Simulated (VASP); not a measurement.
# BaMgAsF (P4/nmm) in VASP: single point with PBE+D3(BJ)

Aim: the single point of BaMgAsF with PBE+D3(BJ).

Everything below comes from runs of VASP 6.6.1. Logs are shortened: lines on timing, memory, paths and dates and some standing lists are left out, and cuts for length are marked.

### 1 The cell of the first run

Symmetry: P4/nmm, No. 129, tetragonal system. Conventional cell: a = 4.367 Å, b = 4.367 Å, c = 9.525 Å, α = 90.00°, β = 90.00°, γ = 90.00°. Ba (site symmetry 4mm) has 4 F at 2.64 Å and 4 As at 3.53 Å within 3.6 Å. Within 3.6 Å of As (site symmetry 4mm) lie 4 Mg at 2.68 Å and 4 Ba at 3.53 Å. Within 3.5 Å of Mg (site symmetry -4m2) lie 4 As at 2.68 Å and 4 Mg at 3.09 Å. Within 3.5 Å of F (site symmetry -4m2) lie 4 Ba at 2.64 Å and 4 F at 3.09 Å.

### 2 Single point, PBE+D3(BJ)

INCAR

```
SYSTEM = BaMgAsF
PREC = Accurate
ENCUT = 840
EDIFF = 1E-6
ISMEAR = 0
SIGMA = 0.02
LREAL = .FALSE.
LASPH = .TRUE.
NELM = 120
ALGO = Normal
ISIF = 2
LWAVE = .FALSE.
LCHARG = .FALSE.
GGA = PE
IVDW = 12
NBANDS = 52
GGA_COMPAT = .FALSE.
```

KPOINTS

```
Automatic mesh
0
G
  6 6 4
  0 0 0
```

POSCAR

```
BaMgAsF
1.0
    4.3670904802      0.0000000000      0.0000000000
    0.0000000000      4.3670904802      0.0000000000
    0.0000000000      0.0000000000      9.5247205146
Ba As Mg F
2 2 2 2
Direct
    0.5000000000      0.0000000000      0.1566980139
    0.0000000000      0.5000000000      0.8433019861
    0.5000000000      0.0000000000      0.6629974253
    0.0000000000      0.5000000000      0.3370025747
    0.5000000000      0.5000000000      0.5000000000
    0.0000000000      0.0000000000      0.5000000000
    0.5000000000      0.5000000000      0.0000000000
    0.0000000000      0.0000000000      0.0000000000
```

Potentials or basis: VASP PAW PBE potentials, release 64 (Ba_sv, As_d, Mg_sv, F).

Started as:

```console
$ cat potpaw_PBE.64/Ba_sv/POTCAR potpaw_PBE.64/As_d/POTCAR potpaw_PBE.64/Mg_sv/POTCAR potpaw_PBE.64/F/POTCAR > POTCAR
$ mpirun -np 1 vasp_std > vasp.out
```

OUTCAR:

```text
SYSTEM = BaMgAsF
   PREC = Accurate
   ENCUT = 840
   EDIFF = 1E-6
   ISMEAR = 0
   LREAL = .FALSE.
   LASPH = .TRUE.
   NELM = 120
   ISIF = 2
   GGA = PE
   IVDW = 12
 IVDW          = 12

 ion  position               nearest neighbor table
   1  0.500  0.000  0.157-   7 2.64   8 2.64   7 2.64   8 2.64   4 3.53   4 3.53   4 3.53   4 3.53
                             2 4.29   2 4.29   2 4.29   2 4.29
   2  0.000  0.500  0.843-   7 2.64   8 2.64   8 2.64   7 2.64   3 3.53   3 3.53   3 3.53   3 3.53
                             1 4.29   1 4.29   1 4.29   1 4.29
   3  0.500  0.000  0.663-   2 3.53   2 3.53   2 3.53   2 3.53
   4  0.000  0.500  0.337-   1 3.53   1 3.53   1 3.53   1 3.53
   5  0.500  0.500  0.500-
   6  0.000  0.000  0.500-
   7  0.500  0.500  0.000-   1 2.64   2 2.64   1 2.64   2 2.64
   8  0.000  0.000  0.000-   1 2.64   2 2.64   2 2.64   1 2.64

  LATTYP: Found a simple tetragonal cell.
 ALAT       =     4.3670904802
 C/A-ratio  =     2.1810220232

  Lattice vectors:

 A1 = (   4.3670904802,   0.0000000000,   0.0000000000)
 A2 = (   0.0000000000,   4.3670904802,   0.0000000000)
 A3 = (   0.0000000000,   0.0000000000,   9.5247205146)

Analysis of symmetry for initial positions (statically):
=====================================================================
 Subroutine PRICEL returns:
 Original cell was already a primitive cell.

 Routine SETGRP: Setting up the symmetry group for a
 simple tetragonal supercell.

 Subroutine GETGRP returns: Found 16 space group operations
 (whereof  8 operations were pure point group operations)
 out of a pool of 16 trial point group operations.

The static configuration has the point symmetry D_2d.
 The point group associated with its full space group is D_4h.

Analysis of symmetry for dynamics (positions and initial velocities):
=====================================================================
 Subroutine PRICEL returns:
 Original cell was already a primitive cell.

 Routine SETGRP: Setting up the symmetry group for a
 simple tetragonal supercell.

 Subroutine GETGRP returns: Found 16 space group operations
 (whereof  8 operations were pure point group operations)
 out of a pool of 16 trial point group operations.

The dynamic configuration has the point symmetry D_2d.
 The point group associated with its full space group is D_4h.

 Subroutine INISYM returns: Found 16 space group operations
 (whereof  8 operations are pure point group operations),
 and found     1 'primitive' translations

----------------------------------------------------------------------------------------

                                     Primitive cell

  volume of cell :     181.6505

  direct lattice vectors                    reciprocal lattice vectors
     4.367090480  0.000000000  0.000000000     0.228985409  0.000000000  0.000000000
     0.000000000  4.367090480  0.000000000     0.000000000  0.228985409  0.000000000
     0.000000000  0.000000000  9.524720515     0.000000000  0.000000000  0.104989957

  length of vectors
     4.367090480  4.367090480  9.524720515     0.228985409  0.228985409  0.104989957

  position of ions in fractional coordinates (direct lattice)
     0.500000000  0.000000000  0.156698014
     0.000000000  0.500000000  0.843301986
     0.500000000  0.000000000  0.662997425
     0.000000000  0.500000000  0.337002575
     0.500000000  0.500000000  0.500000000
     0.000000000  0.000000000  0.500000000
     0.500000000  0.500000000  0.000000000
     0.000000000  0.000000000  0.000000000

  ion indices of the primitive-cell ions
   primitive index   ion index
                 1           1
                 2           2
                 3           3
                 4           4
                 5           5
                 6           6
                 7           7
                 8           8

----------------------------------------------------------------------------------------

 KPOINTS: Automatic mesh

Automatic generation of k-mesh.
 Grid dimensions read from file:
 generate k-points for:    6    6    4

 Generating k-lattice:

  Cartesian coordinates                     Fractional coordinates (reciprocal lattice)
     0.038164235  0.000000000  0.000000000     0.166666667  0.000000000  0.000000000
     0.000000000  0.038164235  0.000000000     0.000000000  0.166666667  0.000000000
     0.000000000  0.000000000  0.026247489     0.000000000  0.000000000  0.250000000

  Length of vectors
     0.038164235  0.038164235  0.026247489

  Shift w.r.t. Gamma in fractional coordinates (k-lattice)
     0.000000000  0.000000000  0.000000000

 Subroutine IBZKPT returns following result:
 ===========================================

 Found     30 irreducible k-points:

 Following reciprocal coordinates:
            Coordinates               Weight
  0.000000  0.000000  0.000000      1.000000
  0.166667  0.000000  0.000000      4.000000
  0.333333  0.000000  0.000000      4.000000
  0.500000  0.000000  0.000000      2.000000
  0.166667  0.166667  0.000000      4.000000
  0.333333  0.166667  0.000000      8.000000
[... 16 lines left out ...]
  0.333333  0.000000  0.500000      4.000000
  0.500000  0.000000  0.500000      2.000000
 [... further k-points ...]
   k-points           NKPTS =     30   k-points in BZ     NKDIM =     30   number of bands    NBANDS=     52
   number of dos      NEDOS =    301   number of ions     NIONS =      8
   total plane-waves  NPLWV = 158760
   dimension x,y,z NGX =    42 NGY =   42 NGZ =   90
   dimension x,y,z NGXF=    84 NGYF=   84 NGZF=  180
   ions per type =               2   2   2   2
   NGX,Y,Z   is equivalent  to a cutoff of  15.99, 15.99, 15.71 a.u.
   NGXF,Y,Z  is equivalent  to a cutoff of  31.98, 31.98, 31.42 a.u.
 SYSTEM =  BaMgAsF
   PREC   = accura    normal or accurate (medium, high low for compatibility)
   ISTART =      0    job   : 0-new  1-cont  2-samecut
   ICHARG =      2    charge: 1-file 2-atom 10-const
   ISPIN  =      1    spin polarized calculation?
   LNONCOLLINEAR =      F non collinear calculations
   LSORBIT =      F    spin-orbit coupling
   LASPH  =      T    aspherical Exc in radial PAW
   ENCUT  =  840.0 eV  61.74 Ry    7.86 a.u.  10.32 10.32 22.51*2*pi/ulx,y,z
   NELM   =    120;   NELMIN=  2; NELMDL= -5     # of ELM steps
   EDIFF  = 0.1E-05   stopping-criterion for ELM
   LREAL  =      F    real-space projection
   EDIFFG = 0.1E-04   stopping-criterion for IOM
   NSW    =      0    number of steps for IOM
   IBRION =     -1    ionic relax: 0-MD 1-quasi-New 2-CG
   NFREE  =      0    steps in history (QN), initial steepest desc. (CG)
   ISIF   =      2    stress and relaxation
   ISYM   =      2    0-nonsym 1-usesym 2-fastsym
   POTIM  = 0.5000    time-step for ionic-motion
   TEBEG  =    0.0;   TEEND  =   0.0 temperature during run
   PSTRESS=    0.0 pullay stress
   NELECT =      84.0000    total number of electrons
   NUPDOWN=      -1.0000    fix difference up-down
   EMIN   =  10.00;   EMAX   =-10.00  energy-range for DOS
   EFERMI =   0.00;   METHOD = LEGACY
   ISMEAR =     0;   SIGMA  =   0.02  broadening in eV -4-tet -1-fermi 0-gaus
   EFERMI_NEDOS =   21; number of points for ismear=-14 and -15
   IALGO  =     38    algorithm
   IMIX   =      4    mixing-type and parameters
     AMIX     =   0.40;   BMIX     =  1.00
     AMIX_MAG =   1.60;   BMIX_MAG =  1.00
  volume/ion in A,a.u.               =      22.71       153.23
  Fermi-wavevector in a.u.,A,eV,Ry     =   1.265967  2.392331 21.805683  1.602672
  Thomas-Fermi vector in A             =   2.399192
   LORBIT       =      0    0 simple, 1 ext, 2 COOP (PROOUT), +10 PAW based schemes
   GGA     = PE    functional components
   LHFCALC =     F    Hartree Fock is set to
   AEXX    =    0.0000 exact exchange contribution
   IVDW    =    12    specifies the selected vdW correction
   LEPSILON=     F    determine dielectric tensor
   LRPA    =     F    only Hartree local field effects (RPA)
 non-spin polarized calculation
 Gauss-broadening in eV      SIGMA  =   0.02
  energy-cutoff  :      840.00
  volume of cell :      181.65
 maximum number of plane-waves:     10105
 NGX is ok and might be reduce to    42

 number of electron      83.9999995 magnetization

 Free energy of the ion-electron system (eV)
  ---------------------------------------------------
  ext. energy  EPLUGINS =         0.00000000
  ---------------------------------------------------
  free energy    TOTEN  =       -36.25773687 eV

  energy without entropy =      -36.25773687  energy(sigma->0) =      -36.25773687

 E-fermi :   2.3019     XC(G=0):  -9.3430

 val. band max:        2.1040224201   @ k =   0.0000   0.0000   0.0000
 cond. band min:       3.6611706545   @ k =   0.0000   0.0000   0.0000
 fundamental gap:      1.5571482344
 Fermi energy:         2.3018796155

 k-point     1 :       0.0000    0.0000    0.0000
  band No.  band energies     occupation
      1     -72.8218      2.00000
      2     -72.8186      2.00000
      3     -39.5897      2.00000
      4     -39.5897      2.00000
      5     -39.5837      2.00000
      6     -39.5787      2.00000
[... 44 lines left out ...]
     51       7.9724      0.00000
     52       7.9934      0.00000

 k-point     2 :       0.1667    0.0000    0.0000
  band No.  band energies     occupation
      1     -72.8215      2.00000
      2     -72.8187      2.00000
      3     -39.5882      2.00000
      4     -39.5881      2.00000
      5     -39.5834      2.00000
      6     -39.5790      2.00000
[... 44 lines left out ...]
     51       7.3148      0.00000
     52       7.8025      0.00000

 k-point     3 :       0.3333    0.0000    0.0000
  band No.  band energies     occupation
      1     -72.8209      2.00000
      2     -72.8193      2.00000
      3     -39.5843      2.00000
      4     -39.5839      2.00000
      5     -39.5824      2.00000
      6     -39.5799      2.00000
[... 44 lines left out ...]
     51       7.1878      0.00000
     52       8.0898      0.00000
[... 1046 lines left out ...]
 k-point    23 :       0.3333    0.0000    0.5000
  band No.  band energies     occupation
      1     -72.8208      2.00000
      2     -72.8193      2.00000
      3     -39.5843      2.00000
      4     -39.5839      2.00000
      5     -39.5824      2.00000
      6     -39.5799      2.00000
[... 44 lines left out ...]
     51       7.4401      0.00000
     52       7.6078      0.00000

 k-point    24 :       0.5000    0.0000    0.5000
  band No.  band energies     occupation
      1     -72.8201      2.00000
      2     -72.8201      2.00000
      3     -39.5812      2.00000
      4     -39.5812      2.00000
      5     -39.5786      2.00000
      6     -39.5786      2.00000
[... 44 lines left out ...]
     51       7.3730      0.00000
     52       7.3730      0.00000

 [... further k-points ...]

------------------------ aborting loop because EDIFF is reached ----------------------------------------

 Edisp (eV)   -2.13825

 E8    (eV) :    -1.0130

  FORCE on cell =-STRESS in cart. coord.  units (eV):
  Direction    XX          YY          ZZ          XY          YZ          ZX
  --------------------------------------------------------------------------------------
  -------------------------------------------------------------------------------------
  Total       0.69755     0.69755     0.67191     0.00000     0.00000     0.00000
  in kB       6.15246     6.15246     5.92633     0.00000     0.00000     0.00000
  external pressure =        6.08 kB  Pullay stress =        0.00 kB

 VOLUME and BASIS-vectors are now :
 -----------------------------------------------------------------------------
  energy-cutoff  :      840.00
  volume of cell :      181.65
      direct lattice vectors                 reciprocal lattice vectors
     4.367090480  0.000000000  0.000000000     0.228985409  0.000000000  0.000000000
     0.000000000  4.367090480  0.000000000     0.000000000  0.228985409  0.000000000
     0.000000000  0.000000000  9.524720515     0.000000000  0.000000000  0.104989957

 POSITION                                       TOTAL-FORCE (eV/Angst)
 -----------------------------------------------------------------------------------
      2.18355      0.00000      1.49250        -0.000000     -0.000000      0.125922
      0.00000      2.18355      8.03222         0.000000      0.000000     -0.125922
      2.18355      0.00000      6.31487         0.000000     -0.000000     -0.024267
      0.00000      2.18355      3.20986        -0.000000     -0.000000      0.024267
      2.18355      2.18355      4.76236        -0.000000     -0.000000      0.000000
      0.00000      0.00000      4.76236         0.000000     -0.000000      0.000000
      2.18355      2.18355      0.00000        -0.000000      0.000000      0.000000
      0.00000      0.00000      0.00000        -0.000000     -0.000000      0.000000
 -----------------------------------------------------------------------------------
    total drift:                                0.000000     -0.000000      0.000000

  FREE ENERGIE OF THE ION-ELECTRON SYSTEM (eV)
  ---------------------------------------------------
  free  energy   TOTEN  =       -38.3959876968 eV

  energy  without entropy=      -38.3959876968  energy(sigma->0) =      -38.39598770
```

Wall time 16 min (1 thread of Intel Xeon Platinum 8259CL at 2.50GHz (Skylake/Cascade Lake), shared host); peak memory 0.74 GiB.

Results:

```yaml
Free_energy: -38.3960 eV
Pressure: 0.6 GPa
Largest_force: 0.126 eV/Å
Band_gap_on_the_k_mesh: 1.56 eV
Dispersion_energy_per_atom: -0.267 eV
```

Forces on the atoms (eV/Å):
```
Ba   0.000  0.000  0.126
Ba   0.000  0.000 -0.126
As   0.000  0.000 -0.024
As   0.000  0.000  0.024
Mg   0.000  0.000  0.000
Mg   0.000  0.000  0.000
F    0.000  0.000  0.000
F    0.000  0.000  0.000
```

Levels at points of the mesh, in eV from the valence-band top:
```csv
k point,band 38,band 39,band 40,band 41,band 42,band 43,band 44,band 45,band 46,band 47
"(0.00, 0.00, 0.00)",-1.15,-1.15,-0.44,0.00,0.00,1.56,2.11,2.41,3.27,4.82
"(0.50, 0.00, 0.00)",-3.15,-0.69,-0.69,-0.48,-0.48,2.87,2.87,3.21,3.21,4.12
"(0.50, 0.50, 0.00)",-3.21,-1.61,-1.61,-1.53,-1.53,2.17,2.17,3.87,3.87,5.60
"(0.00, 0.00, 0.50)",-1.14,-1.14,-0.78,-0.01,-0.01,1.80,2.47,2.65,3.11,3.97
"(0.50, 0.00, 0.50)",-3.16,-0.64,-0.64,-0.47,-0.47,3.02,3.02,3.32,3.32,4.12
"(0.50, 0.50, 0.50)",-3.19,-1.63,-1.63,-1.51,-1.51,2.42,2.42,3.95,3.95,4.77
```

Caveat: spin-orbit coupling is left out, which moves the levels of the heavy elements. A k mesh can miss the band edges.
